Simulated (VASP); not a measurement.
# CuI (Fm-3m) in VASP: further runs

CuI is run at these levels: r2SCAN, PBE; tasks: single point.

Everything below comes from runs of VASP 6.6.1. Logs are shortened: lines on timing, memory, paths and dates and some standing lists are left out, and cuts for length are marked.

### Step 1. The cell of the first run

It takes space group Fm-3m (No. 225, cubic). The conventional cell has a = 5.769 Å, b = 5.769 Å, c = 5.769 Å, α = 90.00°, β = 90.00°, γ = 90.00°. Cu (site symmetry m-3m) has 6 I at 2.88 Å within 3.8 Å. I (site symmetry m-3m) has 6 Cu at 2.88 Å within 3.8 Å.

### Step 2. Single point, r2SCAN (volume changed by +3%)

The input, POSCAR:

```
CuI
1.0
    0.0000000000      2.8843905143      2.8843905143
    2.8843905143      0.0000000000      2.8843905143
    2.8843905143      2.8843905143      0.0000000000
Cu I
1 1
Direct
    0.0000000000      0.0000000000      0.0000000000
    0.5000000000      0.5000000000      0.5000000000
```

The input, INCAR.step1:

```
PREC = Accurate
ENCUT = 520
ISMEAR = -1
SIGMA = 0.02
LREAL = F
LASPH = T
NELM = 80
NBANDS = 16
GGA = PE
ALGO = Normal
EDIFF = 1E-4
LWAVE = T
LCHARG = F
```

The input, INCAR.step2:

```
PREC = Accurate
ENCUT = 520
EDIFF = 1E-7
ISMEAR = -1
SIGMA = 0.02
LREAL = F
LASPH = T
NELM = 80
ALGO = Normal
ISIF = 2
LWAVE = F
LCHARG = T
METAGGA = R2SCAN
LMIXTAU = T
LELF = T
LVHAR = T
NBANDS = 16
ISTART = 1
```

The input, KPOINTS:

```
Automatic mesh
0
Gamma
  6 6 6
```

Potentials or basis: VASP PAW PBE potentials, release 64 (Cu, I).

On the command line:

```bash
$ cat potpaw_PBE.64/Cu/POTCAR potpaw_PBE.64/I/POTCAR > POTCAR
$ cp INCAR.step1 INCAR
$ mpirun -np 1 vasp_std > vasp.out
$ cp INCAR.step2 INCAR
$ mpirun -np 1 vasp_std > vasp.out
```

OUTCAR:

```text
PREC = Accurate
   ENCUT = 520
   EDIFF = 1E-7
   ISMEAR = -1
   LREAL = F
   LASPH = T
   NELM = 80
   ISIF = 2
   METAGGA = R2SCAN
   ISTART = 1

 ion  position               nearest neighbor table
   1  0.000  0.000  0.000-   2 2.88   2 2.88   2 2.88   2 2.88   2 2.88   2 2.88
   2  0.500  0.500  0.500-   1 2.88   1 2.88   1 2.88   1 2.88   1 2.88   1 2.88

  LATTYP: Found a face centered cubic cell.
 ALAT       =     5.7687810286

  Lattice vectors:

 A1 = (   0.0000000000,   2.8843905143,   2.8843905143)
 A2 = (   2.8843905143,   0.0000000000,   2.8843905143)
 A3 = (   2.8843905143,   2.8843905143,   0.0000000000)

Analysis of symmetry for initial positions (statically):
=====================================================================
 Subroutine PRICEL returns:
 Original cell was already a primitive cell.

 Routine SETGRP: Setting up the symmetry group for a
 face centered cubic supercell.

 Subroutine GETGRP returns: Found 48 space group operations
 (whereof 48 operations were pure point group operations)
 out of a pool of 48 trial point group operations.

The static configuration has the point symmetry O_h .

Analysis of symmetry for dynamics (positions and initial velocities):
=====================================================================
 Subroutine PRICEL returns:
 Original cell was already a primitive cell.

 Routine SETGRP: Setting up the symmetry group for a
 face centered cubic supercell.

 Subroutine GETGRP returns: Found 48 space group operations
 (whereof 48 operations were pure point group operations)
 out of a pool of 48 trial point group operations.

The dynamic configuration has the point symmetry O_h .

 Subroutine INISYM returns: Found 48 space group operations
 (whereof 48 operations are pure point group operations),
 and found     1 'primitive' translations

----------------------------------------------------------------------------------------

                                     Primitive cell

  volume of cell :      47.9946

  direct lattice vectors                    reciprocal lattice vectors
     0.000000000  2.884390514  2.884390514    -0.173346847  0.173346847  0.173346847
     2.884390514  0.000000000  2.884390514     0.173346847 -0.173346847  0.173346847
     2.884390514  2.884390514  0.000000000     0.173346847  0.173346847 -0.173346847

  length of vectors
     4.079144185  4.079144185  4.079144185     0.300245546  0.300245546  0.300245546

  position of ions in fractional coordinates (direct lattice)
     0.000000000  0.000000000  0.000000000
[... 68 lines left out ...]
   NELM   =     80;   NELMIN=  2; NELMDL=  0     # of ELM steps
   EDIFF  = 0.1E-06   stopping-criterion for ELM
   LREAL  =      F    real-space projection
   EDIFFG = 0.1E-05   stopping-criterion for IOM
   NSW    =      0    number of steps for IOM
   IBRION =     -1    ionic relax: 0-MD 1-quasi-New 2-CG
   NFREE  =      0    steps in history (QN), initial steepest desc. (CG)
   ISIF   =      2    stress and relaxation
   ISYM   =      2    0-nonsym 1-usesym 2-fastsym
   POTIM  = 0.5000    time-step for ionic-motion
   TEBEG  =    0.0;   TEEND  =   0.0 temperature during run
   PSTRESS=    0.0 pullay stress
   NELECT =      18.0000    total number of electrons
   NUPDOWN=      -1.0000    fix difference up-down
   EMIN   =  10.00;   EMAX   =-10.00  energy-range for DOS
   EFERMI =   0.00;   METHOD = LEGACY
   ISMEAR =    -1;   SIGMA  =   0.02  broadening in eV -4-tet -1-fermi 0-gaus
   EFERMI_NEDOS =   21; number of points for ismear=-14 and -15
   IALGO  =     38    algorithm
   IMIX   =      4    mixing-type and parameters
     AMIX     =   0.40;   BMIX     =  1.00
     AMIX_MAG =   1.60;   BMIX_MAG =  1.00
  volume/ion in A,a.u.               =      24.00       161.94
  Fermi-wavevector in a.u.,A,eV,Ry     =   1.180597  2.231004 18.963921  1.393809
  Thomas-Fermi vector in A             =   2.316886
   LORBIT       =      0    0 simple, 1 ext, 2 COOP (PROOUT), +10 PAW based schemes
   METAGGA = R2SCAN    functional components
   LHFCALC =     F    Hartree Fock is set to
   AEXX    =    0.0000 exact exchange contribution
   IVDW    =     0    specifies the selected vdW correction
   LEPSILON=     F    determine dielectric tensor
   LRPA    =     F    only Hartree local field effects (RPA)
 non-spin polarized calculation
  energy-cutoff  :      520.00
  volume of cell :       47.99
 maximum number of plane-waves:      1308
   NGX = 15   NGY = 15   NGZ = 15

 number of electron      17.9999992 magnetization

 Free energy of the ion-electron system (eV)
  ---------------------------------------------------
  ext. energy  EPLUGINS =         0.00000000
  ---------------------------------------------------
  free energy    TOTEN  =       -35.33130442 eV

  energy without entropy =      -35.33011639  energy(sigma->0) =      -35.33071040

 E-fermi :   5.7752     XC(G=0): -10.3743

 val. band max:        5.7622554191   @ k =   0.5000   0.0000   0.0000
 cond. band min:       6.8343558543   @ k =   0.5000   0.3333   0.0000
 fundamental gap:      1.0721004352
 Fermi energy:         5.7752017746

 k-point     1 :       0.0000    0.0000    0.0000
  band No.  band energies     occupation
      1      -8.8653      2.00000
      2       3.8379      2.00000
      3       3.8379      2.00000
      4       3.8379      2.00000
      5       3.9162      2.00000
      6       3.9162      2.00000
[... 281 lines left out ...]
      3       1.4944      2.00000
      4       1.5372      2.00000
      5       4.0652      2.00000
      6       4.2218      2.00000
[... 8 lines left out ...]
     15      18.6401      0.00000
     16      19.7723      0.00000

------------------------ aborting loop because EDIFF is reached ----------------------------------------

  FORCE on cell =-STRESS in cart. coord.  units (eV):
  Direction    XX          YY          ZZ          XY          YZ          ZX
  --------------------------------------------------------------------------------------
  -------------------------------------------------------------------------------------
  Total       -0.4456400     -0.4456400     -0.4456400      0.0000000      0.0000000      0.0000000
  in kB      -14.8765628    -14.8765628    -14.8765628      0.0000000      0.0000000      0.0000000
  external PRESSURE =     -14.8765628 kB  Pullay stress =       0.0000000 kB

 VOLUME and BASIS-vectors are now :
 -----------------------------------------------------------------------------
  energy-cutoff  :      520.00
  volume of cell :       47.99
      direct lattice vectors                 reciprocal lattice vectors
     0.000000000  2.884390514  2.884390514    -0.173346847  0.173346847  0.173346847
     2.884390514  0.000000000  2.884390514     0.173346847 -0.173346847  0.173346847
     2.884390514  2.884390514  0.000000000     0.173346847  0.173346847 -0.173346847

 POSITION                                       TOTAL-FORCE (eV/Angst)
 -----------------------------------------------------------------------------------
      0.00000      0.00000      0.00000         0.000000      0.000000      0.000000
      2.88439      2.88439      2.88439        -0.000000      0.000000     -0.000000
 -----------------------------------------------------------------------------------
    total drift:                               -0.000000      0.000000      0.000000

  FREE ENERGIE OF THE ION-ELECTRON SYSTEM (eV)
  ---------------------------------------------------
  free  energy   TOTEN  =       -35.3313044153 eV

  energy  without entropy=      -35.3301163940  energy(sigma->0) =      -35.33071040
```

OSZICAR.step1:

```text
N       E                     dE             d eps       ncg     rms          rms(c)
DAV:   1     0.971141498020E+02    0.97114E+02   -0.80236E+03   512   0.126E+03
DAV:   2     0.641771927241E+00   -0.96472E+02   -0.87627E+02   560   0.232E+02
DAV:   3    -0.512483137699E+01   -0.57666E+01   -0.56738E+01   704   0.594E+01
DAV:   4    -0.528267520041E+01   -0.15784E+00   -0.15778E+00   672   0.888E+00
DAV:   5    -0.528672791826E+01   -0.40527E-02   -0.40527E-02   744   0.144E+00    0.624E+00
DAV:   6    -0.521310723052E+01    0.73621E-01   -0.24003E+00   536   0.382E+01    0.383E+00
DAV:   7    -0.509459706775E+01    0.11851E+00   -0.60555E-01   568   0.234E+01    0.204E+00
DAV:   8    -0.509531938640E+01   -0.72232E-03   -0.18578E-02   688   0.132E+00    0.518E-01
DAV:   9    -0.509413772486E+01    0.11817E-02   -0.47083E-03   672   0.188E+00    0.919E-02
DAV:  10    -0.509418184663E+01   -0.44122E-04   -0.42176E-04   592   0.158E-01
   1 F= -.50941818E+01 E0= -.50936399E+01  d E =-.108387E-02
```

It took 55 s on 1 thread of Intel Xeon Platinum 8259CL at 2.50GHz (Skylake/Cascade Lake), shared host; peak memory 0.17 GiB.

Results:

| Quantity | Value |
| --- | --- |
| Free energy | -35.3313 eV |
| Pressure | -1.5 GPa |
| Band gap on the k mesh | zero (band 9 reaches 5.76 eV, above the bottom of band 10 at 5.72 eV) |

Caveat: the PAW data sets were made with another functional, which shifts forces and pressure a little; spin-orbit coupling is left out, which moves the levels of the heavy elements; semilocal functionals often make such compounds metallic where correlation or magnetic order opens a gap, which also shifts bond lengths.

(Continued in part 2 of 2.)
